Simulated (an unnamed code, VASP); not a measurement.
## Two plane-wave programs on P

File INCAR:

```
SYSTEM = P
PREC     = Accurate       ! precision mode
ENCUT    = 520            ! plane-wave cutoff, eV
EDIFF    = 1E-6           ! SCF threshold, eV
ISMEAR   = 0              ! smearing method
SIGMA    = 0.05           ! smearing width, eV
LREAL    = .False.        ! projectors in reciprocal space
LASPH    = .True.         ! aspherical terms in the spheres
NELM     = 80             ! most SCF steps
ALGO     = Normal         ! electronic algorithm
ISIF     = 2              ! what is computed and relaxed
LWAVE    = .False.        ! write WAVECAR
LCHARG   = .False.        ! write CHGCAR
GGA      = PS             ! functional
NBANDS   = 18             ! bands
```

KPOINTS

```
Automatic mesh
0
Gamma
  8 1 6
  0 0 0
```

POSCAR

```
P
1.0
    3.2843671017      0.0000000000      0.0000000000
    0.0000000000     34.8747470704      0.0000000000
    0.0000000000      0.0000000000      4.4369100789
P
4
Direct
    0.1291768111      0.9818529898      0.5826201292
    0.0000000000      0.0303123764      0.4173798708
    0.5000000000      0.0303123764      0.0826201292
    0.5000000000      0.9696876236      0.9173798708
```

Input for the unnamed code:

```yaml
crystal:
  lattice:
    - [3.2843671017, 0.0, 0.0]
    - [0.0, 34.8747470704, 0.0]
    - [0.0, 0.0, 4.4369100789]
  atoms:
    - { symbol: P, position: [0.1291768111, 0.9818529898, 0.5826201292] }
    - { symbol: P, position: [0.0, 0.0303123764, 0.4173798708] }
    - { symbol: P, position: [0.5, 0.0303123764, 0.0826201292] }
    - { symbol: P, position: [0.5, 0.9696876236, 0.9173798708] }
basis:
  ecutwfc: 420
kpoints:
  mp_grid: { grid: [8, 1, 6] }
hamiltonian:
  xc: pbesol
scf:
  occupations: { method: gaussian, width: 0.05 }
output:
  forces: true
  stress: true
  eigenvalues: true
```

Alike in both runs: task single point; functional PBEsol; k mesh 8 × 1 × 6; occupations gaussian, width 0.05 eV; no spin polarisation.

```csv
,VASP,unnamed code
version,VASP 6.6.1,unnamed code
potentials or method,"VASP PAW PBE potentials, release 64 (P)","scalar-relativistic, plane waves, PAW"
plane-wave cutoff (eV),520,420
valence electrons in the cell,20,20
```

```csv
,VASP,unnamed code,unnamed code less VASP
gap on the k mesh at the Fermi level (eV),0.38,0.37,-0.017
least direct gap on the mesh (eV),0.44,0.46,+0.018
rms of the force components (eV/Å),3.115,3.142,+0.0270
```

VASP's potentials were made for PBE, not for PBEsol. Atom by atom the forces differ by 0.034 eV/Å (rms over components).

How long it took:

|  | unnamed code | VASP |
| --- | --- | --- |
| wall time | 13 s | not given |
| run on | 1 thread | 1 core |
| processor | Intel Xeon Platinum 8488C (Sapphire Rapids) | AMD EPYC 9R45 (Zen 5) |
| launch command | `dft run input.yaml --threads 1 --pin off --max-ram 2560MiB --backend cpu --events-out ev --progress --plain --runs-dir out` | `mpirun -np 1 vasp_std > vasp.out` |

Each time is that of a single run on a shared host, so it is rough. A run may also have computed things that aren't shown. The unnamed code was a development build.
